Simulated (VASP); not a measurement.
# Nb8N (P-62m) in VASP: a series of runs

Runs on Nb8N. Level: PBE. Tasks: single point, relaxation of cell and atoms.

Everything below comes from runs of VASP 6.6.1. Logs are shortened: lines on timing, memory, paths and dates and some standing lists are left out, and cuts for length are marked.

## Step 1: The cell of the first run

The structure is hexagonal, space group P-62m (No. 189). Conventional cell: a = 7.386 Å, b = 7.386 Å, c = 3.207 Å, α = 90.00°, β = 90.00°, γ = 120.00°. Nb (site symmetry m2m) has 1 N at 2.68 Å and 12 Nb at 2.85 to 3.38 Å within 3.5 Å. Nb (site symmetry -6) has 11 Nb at 2.85 to 3.21 Å within 3.8 Å. Nb (site symmetry m2m) has 2 N at 2.35 Å and 12 Nb at 2.85 to 3.38 Å within 3.4 Å. Within 3.3 Å of N (site symmetry -62m) lie 9 Nb at 2.35 to 2.68 Å and 2 N at 3.21 Å.

The cell was generated, and may not be a known phase.

## Step 2: Single point, PBE

INCAR

```
SYSTEM = Nb8N
ALGO = Normal
EDIFF = 1E-7
ENCUT = 520
GGA = PE
ISIF = 2
ISMEAR = 0
LASPH = .TRUE.
LCHARG = .FALSE.
LREAL = .FALSE.
LWAVE = .FALSE.
NBANDS = 64
NELM = 60
PREC = Accurate
SIGMA = 0.1
```

KPOINTS

```
k-points
0
G
  3 3 6
  0 0 0
```

POSCAR

```
Nb8N
1.0
    7.3858653451      0.0000000000      0.0000000000
   -3.6929326726      6.3963470178      0.0000000000
    0.0000000000      0.0000000000      3.2070977913
Nb N
8 1
Direct
    0.6369411049      0.0000000000      0.5000000000
    0.3630588951      0.3630588951      0.5000000000
    0.0000000000      0.6369411049      0.5000000000
    0.3333333333      0.6666666667      0.0000000000
    0.6666666667      0.3333333333      0.0000000000
    0.2333295035      0.0000000000      0.0000000000
    0.7666704965      0.7666704965      0.0000000000
    0.0000000000      0.2333295035      0.0000000000
    0.0000000000      0.0000000000      0.5000000000
```

Potentials or basis: VASP PAW PBE potentials, release 64 (Nb_sv, N).

Started as:

```console
$ cat potpaw_PBE.64/Nb_sv/POTCAR potpaw_PBE.64/N/POTCAR > POTCAR
$ mpirun -np 1 vasp_std > vasp.out
```

OUTCAR:

```text
SYSTEM = Nb8N
   EDIFF = 1E-7
   ENCUT = 520
   GGA = PE
   ISIF = 2
   ISMEAR = 0
   LASPH = .TRUE.
   LREAL = .FALSE.
   NELM = 60
   PREC = Accurate

 ion  position               nearest neighbor table
   1  0.637  0.000  0.500-   8 2.85   8 2.85   7 2.85   7 2.85   5 2.85   5 2.85   4 2.85   4 2.85

   2  0.363  0.363  0.500-   8 2.85   8 2.85   6 2.85   6 2.85   5 2.85   5 2.85   4 2.85   4 2.85

   3  0.000  0.637  0.500-   6 2.85   6 2.85   7 2.85   7 2.85   4 2.85   4 2.85   5 2.85   5 2.85

   4  0.333  0.667  0.000-   3 2.85   3 2.85   1 2.85   1 2.85   2 2.85   2 2.85   6 2.90   8 2.90
                             7 2.90
   5  0.667  0.333  0.000-   1 2.85   1 2.85   3 2.85   3 2.85   2 2.85   2 2.85   8 2.90   6 2.90
                             7 2.90
   6  0.233  0.000  0.000-   9 2.35   9 2.35   3 2.85   3 2.85   2 2.85   2 2.85   4 2.90   5 2.90
                             7 2.98   8 2.98
   7  0.767  0.767  0.000-   9 2.35   9 2.35   3 2.85   3 2.85   1 2.85   1 2.85   4 2.90   5 2.90
                             6 2.98   8 2.98
   8  0.000  0.233  0.000-   9 2.35   9 2.35   1 2.85   1 2.85   2 2.85   2 2.85   5 2.90   4 2.90
                             7 2.98   6 2.98
   9  0.000  0.000  0.500-   7 2.35   7 2.35   6 2.35   6 2.35   8 2.35   8 2.35

  LATTYP: Found a hexagonal cell.
 ALAT       =     7.3858653451
 C/A-ratio  =     0.4342209939

  Lattice vectors:

 A1 = (   7.3858653451,   0.0000000000,   0.0000000000)
 A2 = (  -3.6929326726,   6.3963470178,   0.0000000000)
 A3 = (   0.0000000000,   0.0000000000,   3.2070977913)

Analysis of symmetry for initial positions (statically):
=====================================================================
 Subroutine PRICEL returns:
 Original cell was already a primitive cell.

 Routine SETGRP: Setting up the symmetry group for a
 hexagonal supercell.

 Subroutine GETGRP returns: Found 12 space group operations
 (whereof 12 operations were pure point group operations)
 out of a pool of 24 trial point group operations.

The static configuration has the point symmetry D_3h.

Analysis of symmetry for dynamics (positions and initial velocities):
=====================================================================
 Subroutine PRICEL returns:
 Original cell was already a primitive cell.

 Routine SETGRP: Setting up the symmetry group for a
 hexagonal supercell.

 Subroutine GETGRP returns: Found 12 space group operations
 (whereof 12 operations were pure point group operations)
 out of a pool of 24 trial point group operations.

The dynamic configuration has the point symmetry D_3h.

 Subroutine INISYM returns: Found 12 space group operations
 (whereof 12 operations are pure point group operations),
 and found     1 'primitive' translations

----------------------------------------------------------------------------------------

                                     Primitive cell

  volume of cell :     151.5115

  direct lattice vectors                    reciprocal lattice vectors
     7.385865345  0.000000000  0.000000000     0.135393749  0.078169618  0.000000000
    -3.692932673  6.396347018  0.000000000     0.000000000  0.156339235  0.000000000
     0.000000000  0.000000000  3.207097791     0.000000000  0.000000000  0.311808390

  length of vectors
     7.385865345  7.385865345  3.207097791     0.156339235  0.156339235  0.311808390

  position of ions in fractional coordinates (direct lattice)
     0.636941105  0.000000000  0.500000000
     0.363058895  0.363058895  0.500000000
     1.000000000  0.636941105  0.500000000
     0.333333333  0.666666667  0.000000000
     0.666666667  0.333333333  0.000000000
     0.233329504  0.000000000  0.000000000
     0.766670496  0.766670496  0.000000000
     1.000000000  0.233329504  0.000000000
     0.000000000  0.000000000  0.500000000

  ion indices of the primitive-cell ions
   primitive index   ion index
                 1           1
                 2           2
                 3           3
                 4           4
                 5           5
                 6           6
                 7           7
                 8           8
                 9           9

----------------------------------------------------------------------------------------

 KPOINTS: k-points

Automatic generation of k-mesh.
 Grid dimensions read from file:
 generate k-points for:    3    3    6

 Generating k-lattice:

  Cartesian coordinates                     Fractional coordinates (reciprocal lattice)
     0.045131250  0.026056539  0.000000000     0.333333333  0.000000000  0.000000000
     0.000000000  0.052113078  0.000000000     0.000000000  0.333333333  0.000000000
     0.000000000  0.000000000  0.051968065     0.000000000  0.000000000  0.166666667

  Length of vectors
     0.052113078  0.052113078  0.051968065

  Shift w.r.t. Gamma in fractional coordinates (k-lattice)
     0.000000000  0.000000000  0.000000000

 Subroutine IBZKPT returns following result:
 ===========================================

 Found     12 irreducible k-points:

 Following reciprocal coordinates:
            Coordinates               Weight
  0.000000  0.000000  0.000000      1.000000
  0.333333 -0.000000  0.000000      6.000000
  0.333333  0.333333  0.000000      2.000000
  0.000000  0.000000  0.166667      2.000000
  0.333333 -0.000000  0.166667     12.000000
  0.333333  0.333333  0.166667      4.000000
  0.000000  0.000000  0.333333      2.000000
  0.333333 -0.000000  0.333333     12.000000
  0.333333  0.333333  0.333333      4.000000
  0.000000  0.000000  0.500000      1.000000
  0.333333 -0.000000  0.500000      6.000000
  0.333333  0.333333  0.500000      2.000000
   k-points           NKPTS =     12   k-points in BZ     NKDIM =     12   number of bands    NBANDS=     64
   number of dos      NEDOS =    301   number of ions     NIONS =      9
   total plane-waves  NPLWV =  75264
   dimension x,y,z NGX =    56 NGY =   56 NGZ =   24
   dimension x,y,z NGXF=   112 NGYF=  112 NGZF=   48
   ions per type =               8   1
   NGX,Y,Z   is equivalent  to a cutoff of  12.60, 12.60, 12.44 a.u.
   NGXF,Y,Z  is equivalent  to a cutoff of  25.21, 25.21, 24.88 a.u.
 SYSTEM =  Nb8N
   PREC   = accura    normal or accurate (medium, high low for compatibility)
   ISTART =      0    job   : 0-new  1-cont  2-samecut
   ICHARG =      2    charge: 1-file 2-atom 10-const
   ISPIN  =      1    spin polarized calculation?
   LNONCOLLINEAR =      F non collinear calculations
   LSORBIT =      F    spin-orbit coupling
   LASPH  =      T    aspherical Exc in radial PAW
   ENCUT  =  520.0 eV  38.22 Ry    6.18 a.u.  13.73 13.73  5.96*2*pi/ulx,y,z
   NELM   =     60;   NELMIN=  2; NELMDL= -5     # of ELM steps
   EDIFF  = 0.1E-06   stopping-criterion for ELM
   LREAL  =      F    real-space projection
   EDIFFG = 0.1E-05   stopping-criterion for IOM
   NSW    =      0    number of steps for IOM
   IBRION =     -1    ionic relax: 0-MD 1-quasi-New 2-CG
   NFREE  =      0    steps in history (QN), initial steepest desc. (CG)
   ISIF   =      2    stress and relaxation
   ISYM   =      2    0-nonsym 1-usesym 2-fastsym
   POTIM  = 0.5000    time-step for ionic-motion
   TEBEG  =    0.0;   TEEND  =   0.0 temperature during run
   PSTRESS=    0.0 pullay stress
   NELECT =     109.0000    total number of electrons
   NUPDOWN=      -1.0000    fix difference up-down
   EMIN   =  10.00;   EMAX   =-10.00  energy-range for DOS
   EFERMI =   0.00;   METHOD = LEGACY
   ISMEAR =     0;   SIGMA  =   0.10  broadening in eV -4-tet -1-fermi 0-gaus
   EFERMI_NEDOS =   21; number of points for ismear=-14 and -15
   IALGO  =     38    algorithm
   IMIX   =      4    mixing-type and parameters
     AMIX     =   0.40;   BMIX     =  1.00
     AMIX_MAG =   1.60;   BMIX_MAG =  1.00
  volume/ion in A,a.u.               =      16.83       113.61
  Fermi-wavevector in a.u.,A,eV,Ry     =   1.466904  2.772047 29.277130  2.151808
  Thomas-Fermi vector in A             =   2.582586
   LORBIT       =      0    0 simple, 1 ext, 2 COOP (PROOUT), +10 PAW based schemes
   GGA     = PE    functional components
   LHFCALC =     F    Hartree Fock is set to
   AEXX    =    0.0000 exact exchange contribution
   IVDW    =     0    specifies the selected vdW correction
   LEPSILON=     F    determine dielectric tensor
   LRPA    =     F    only Hartree local field effects (RPA)
 non-spin polarized calculation
 Gauss-broadening in eV      SIGMA  =   0.10
  energy-cutoff  :      520.00
  volume of cell :      151.51
 maximum number of plane-waves:      4128
 NGX is ok and might be reduce to    56

 number of electron     109.0000000 magnetization

 Free energy of the ion-electron system (eV)
  ---------------------------------------------------
  ext. energy  EPLUGINS =         0.00000000
  ---------------------------------------------------
  free energy    TOTEN  =       -89.11983970 eV

  energy without entropy =      -89.08737335  energy(sigma->0) =      -89.10360653

 E-fermi :  11.3088     XC(G=0): -12.4647

 val. band max:       11.2770890323   @ k =   0.3333   0.3333   0.5000
 cond. band min:      11.3117276169   @ k =   0.3333   0.3333   0.1667
 fundamental gap:      0.0346385847
 Fermi energy:        11.3088186400

 k-point     1 :       0.0000    0.0000    0.0000
  band No.  band energies     occupation
      1     -43.5375      2.00000
      2     -43.4247      2.00000
      3     -43.4247      2.00000
      4     -43.2468      2.00000
      5     -43.1997      2.00000
      6     -43.1997      2.00000
[... 56 lines left out ...]
     63      12.8779      0.00000
     64      12.9997      0.00000

 k-point     2 :       0.3333   -0.0000    0.0000
  band No.  band energies     occupation
      1     -43.5183      2.00000
      2     -43.4417      2.00000
      3     -43.4267      2.00000
      4     -43.2558      2.00000
      5     -43.2395      2.00000
      6     -43.1810      2.00000
[... 56 lines left out ...]
     63      12.6484      0.00000
     64      13.2379      0.00000

 k-point     3 :       0.3333    0.3333    0.0000
  band No.  band energies     occupation
      1     -43.5052      2.00000
      2     -43.4411      2.00000
      3     -43.4411      2.00000
      4     -43.2554      2.00000
      5     -43.2554      2.00000
      6     -43.1705      2.00000
[... 592 lines left out ...]
     63      13.8910      0.00000
     64      14.3468      0.00000

 k-point    12 :       0.3333    0.3333    0.5000
  band No.  band energies     occupation
      1     -43.4368      2.00000
      2     -43.3909      2.00000
      3     -43.3909      2.00000
      4     -43.1831      2.00000
      5     -43.1831      2.00000
      6     -43.1825      2.00000
[... 56 lines left out ...]
     63      13.5697      0.00000
     64      13.9476      0.00000

------------------------ aborting loop because EDIFF is reached ----------------------------------------

  FORCE on cell =-STRESS in cart. coord.  units (eV):
  Direction    XX          YY          ZZ          XY          YZ          ZX
  --------------------------------------------------------------------------------------
  -------------------------------------------------------------------------------------
  Total       -0.3795348     -0.3795348     -0.4850725      0.0000000     -0.0000000      0.0000000
  in kB       -4.0134378     -4.0134378     -5.1294598      0.0000000     -0.0000000      0.0000000
  external PRESSURE =      -4.3854452 kB  Pullay stress =       0.0000000 kB

 VOLUME and BASIS-vectors are now :
 -----------------------------------------------------------------------------
  energy-cutoff  :      520.00
  volume of cell :      151.51
      direct lattice vectors                 reciprocal lattice vectors
     7.385865345  0.000000000  0.000000000     0.135393749  0.078169618  0.000000000
    -3.692932673  6.396347018  0.000000000     0.000000000  0.156339235  0.000000000
     0.000000000  0.000000000  3.207097791     0.000000000  0.000000000  0.311808390

 POSITION                                       TOTAL-FORCE (eV/Angst)
 -----------------------------------------------------------------------------------
      4.70436      0.00000      1.60355         0.017917     -0.000000      0.000000
      1.34075      2.32225      1.60355        -0.008958     -0.015516      0.000000
     -2.35218      4.07410      1.60355        -0.008958      0.015516      0.000000
     -0.00000      4.26423      0.00000         0.000000     -0.000000      0.000000
      3.69293      2.13212      0.00000        -0.000000      0.000000      0.000000
      1.72334      0.00000      0.00000        -0.024272     -0.000000      0.000000
      2.83126      4.90389      0.00000         0.012136      0.021020      0.000000
     -0.86167      1.49246      0.00000         0.012136     -0.021020     -0.000000
      0.00000      0.00000      1.60355        -0.000000      0.000000      0.000000
 -----------------------------------------------------------------------------------
    total drift:                                0.000000      0.000000      0.000000

  FREE ENERGIE OF THE ION-ELECTRON SYSTEM (eV)
  ---------------------------------------------------
  free  energy   TOTEN  =       -89.1198397042 eV

  energy  without entropy=      -89.0873733475  energy(sigma->0) =      -89.10360653
```

Run time: 4.4 min. Hardware: 1 thread of Intel Xeon Platinum 8375C at 2.90GHz (Ice Lake), shared host; peak memory 0.28 GiB.

Results:

```
Free energy            : -89.1198 eV
Pressure               : -0.4 GPa
Largest force          : 0.024 eV/Å
Band gap on the k mesh : zero (an odd number of electrons rules out a gap without spin polarisation)
```

Forces on the atoms (eV/Å):
```
Nb   0.018  0.000  0.000
Nb  -0.009 -0.016  0.000
Nb  -0.009  0.016  0.000
Nb   0.000  0.000  0.000
Nb   0.000  0.000  0.000
Nb  -0.024  0.000  0.000
Nb   0.012  0.021  0.000
Nb   0.012 -0.021  0.000
N    0.000  0.000  0.000
```

Stress tensor (GPa, compression positive):
```
-0.40  0.00  0.00
 0.00 -0.40  0.00
 0.00  0.00 -0.51
```

## Step 3: Single point, PBE

This run uses another cell than the first one, of 18.02 Å³/atom.

INCAR

```
PREC = Accurate
ENCUT = 520
EDIFF = 1E-7
ISMEAR = 0
SIGMA = 0.1
LREAL = F
LASPH = T
NELM = 60
ALGO = Normal
ISIF = 2
LWAVE = F
LCHARG = F
GGA = PE
NBANDS = 64
```

KPOINTS

```
regular mesh
0
Gamma
  3 3 6
```

POSCAR

```
Nb8N
1.0
    7.7028506800      0.0000000000      0.0000000000
   -3.8514253400      6.6708643700      0.0000000000
    0.0000000000      0.0000000000      3.1556009200
Nb N
8 1
Direct
    0.6135000000      0.0000000000      0.5000000000
    0.3865000000      0.3865000000      0.5000000000
    0.0000000000      0.6135000000      0.5000000000
    0.3333333300      0.6666666700      0.0000000000
    0.6666666700      0.3333333300      0.0000000000
    0.2770000100      0.0000000000      0.0000000000
    0.7229999900      0.7229999900      0.0000000000
    0.0000000000      0.2770000100      0.0000000000
    0.0000000000      0.0000000000      0.5000000000
```

Potentials or basis: VASP PAW PBE potentials, release 64 (Nb_sv, N).

Started as:

```console
$ cat potpaw_PBE.64/Nb_sv/POTCAR potpaw_PBE.64/N/POTCAR > POTCAR
$ mpirun -np 1 vasp_std > vasp.out
```

Run time: 5 min. Hardware: 1 thread of Intel Xeon Platinum 8375C at 2.90GHz (Ice Lake), shared host; peak memory 0.32 GiB.

It converged, with:

```yaml
Free_energy: -86.0013 eV
Pressure: -8.5 GPa
Largest_force: 2.809 eV/Å
Band_gap_on_the_k_mesh: zero (an odd number of electrons rules out a gap without spin polarisation)
```

Forces on the atoms (eV/Å):
```
Nb   0.986  0.000  0.000
Nb  -0.493 -0.854  0.000
Nb  -0.493  0.854  0.000
Nb   0.000  0.000  0.000
Nb   0.000  0.000  0.000
Nb  -2.809  0.000  0.000
Nb   1.404  2.433  0.000
Nb   1.404 -2.433  0.000
N    0.000  0.000  0.000
```

Stress tensor (GPa, compression positive):
```
-10.35   0.00   0.00
  0.00 -10.35   0.00
  0.00   0.00  -4.76
```

Levels at points of the mesh, in eV from the Fermi level:
```tsv
k point	band 51	band 52	band 53	band 54	band 55	band 56	band 57	band 58
(0.00, 0.00, 0.00)	-0.49	-0.26	0.04	0.04	0.22	0.53	0.53	0.64
(0.00, 0.00, 0.50)	-1.08	-0.12	-0.12	0.26	0.26	0.34	0.41	0.82
```

Caveat: the stress differs along the axes, from -10 to -5 GPa; forces of over 1 eV/Å act on the atoms, so gaps and moduli don't describe the material at rest.

## Step 4: Relaxation of cell and atoms, PBE

This run uses another cell than the first one, of 18.02 Å³/atom.

INCAR

```
SYSTEM = Nb8N
ALGO     = Normal         ! electronic algorithm
EDIFF    = 1E-6           ! SCF threshold, eV
EDIFFG   = -0.04          ! ionic threshold
ENCUT    = 600            ! plane-wave cutoff, eV
GGA      = PE             ! functional
IBRION   = 2              ! ionic algorithm
ISIF     = 3              ! what is computed and relaxed
ISMEAR   = 0              ! smearing method
LASPH    = .True.         ! aspherical terms in the spheres
LCHARG   = .False.        ! write CHGCAR
LREAL    = .False.        ! projectors in reciprocal space
LWAVE    = .False.        ! write WAVECAR
NELM     = 60             ! most SCF steps
NSW      = 90             ! ionic steps
PREC     = Accurate       ! precision mode
SIGMA    = 0.1            ! smearing width, eV
```

KPOINTS

```
k-points
0
Gamma
  3 3 6
  0 0 0
```

POSCAR is that of step 3.

Started as:

```console
$ cat potpaw_PBE.64/Nb_sv/POTCAR potpaw_PBE.64/N/POTCAR > POTCAR
$ mpirun -np 1 vasp_std > vasp.out
```

Run time: 60 min. Hardware: 1 thread of Intel Xeon Platinum 8375C at 2.90GHz (Ice Lake), shared host; peak memory 0.42 GiB.

The run converged. Its results:

```yaml
Free_energy: -89.1288 eV
Relaxed_volume: 16.80 Å³/atom
Relaxed_cell: a = 7.381 Å, b = 7.381 Å, c = 3.205 Å, α = 90.00°, β = 90.00°, γ = 120.00°
Space_group_after_relaxing_to_0.1_Å: P-62m (No. 189)
Energy_gained_by_relaxing: 347.4 meV/atom
Ionic_steps: 15
Pressure_after_relaxing: -0.1 GPa
Largest_force_after_relaxing: 0.017 eV/Å
Band_gap_on_the_k_mesh: zero (an odd number of electrons rules out a gap without spin polarisation)
```

Forces on the atoms (eV/Å):
```
Nb  -0.017  0.000  0.000
Nb   0.009  0.015  0.000
Nb   0.009 -0.015  0.000
Nb   0.000  0.000  0.000
Nb   0.000  0.000  0.000
Nb   0.001  0.000  0.000
Nb   0.000 -0.001  0.000
Nb   0.000  0.001  0.000
N    0.000  0.000  0.000
```

Stress tensor (GPa, compression positive):
```
-0.02  0.00  0.00
 0.00 -0.02  0.00
 0.00  0.00 -0.15
```

The path:
| step | energy change (eV) | largest force (eV/Å) | pressure (GPa) | volume (Å³) |
| --- | --- | --- | --- | --- |
| 1 | 0.0000 | 2.8085 | -8.50 | 162.15 |
| 2 | -1.3820 | 3.2791 | 14.30 | 140.70 |
| 3 | -1.3863 | 3.2996 | 13.32 | 141.35 |
| 4 | -2.1932 | 2.0924 | 14.41 | 140.18 |
| 5 | -2.4878 | 0.4194 | 17.00 | 139.04 |
| 6 | -3.0713 | 0.3668 | 3.21 | 148.23 |
| 7 | -3.1020 | 0.3577 | -0.44 | 151.22 |
| 8 | -3.1021 | 0.3583 | -0.15 | 150.97 |
| 9 | -3.1077 | 0.3086 | -0.07 | 150.95 |
| 10 | -3.1188 | 0.1621 | 0.18 | 150.91 |
| 11 | -3.1136 | 0.3697 | 0.78 | 150.82 |
| 12 | -3.1212 | 0.1852 | 0.38 | 150.87 |
| 13 | -3.1244 | 0.1075 | -0.22 | 151.38 |
| 14 | -3.1248 | 0.0694 | -0.53 | 151.64 |
| 15 | -3.1265 | 0.0171 | -0.06 | 151.22 |

Final structure:
```
Nb N
1.0
     7.38146    0.00000    0.00000
    -3.69073    6.39253    0.00000
     0.00000    0.00000    3.20475
Nb N
8 1
Direct
  0.63735 0.00000 0.50000
  0.36265 0.36265 0.50000
  0.00000 0.63735 0.50000
  0.33333 0.66667 0.00000
  0.66667 0.33333 0.00000
  0.23326 0.00000 0.00000
  0.76674 0.76674 0.00000
  0.00000 0.23326 0.00000
  0.00000 0.00000 0.50000
```

Levels at points of the mesh, in eV from the Fermi level:
```tsv
k point	band 51	band 52	band 53	band 54	band 55	band 56	band 57	band 58
(0.00, 0.00, 0.00)	-0.67	-0.65	-0.45	-0.45	-0.22	0.63	0.63	1.02
(0.00, 0.00, 0.50)	-0.37	-0.16	-0.16	0.01	0.01	0.67	0.69	0.69
```

[end of part 1 of 2]

The gap in the log of VASP goes by the Fermi energy; the results here count the filled bands.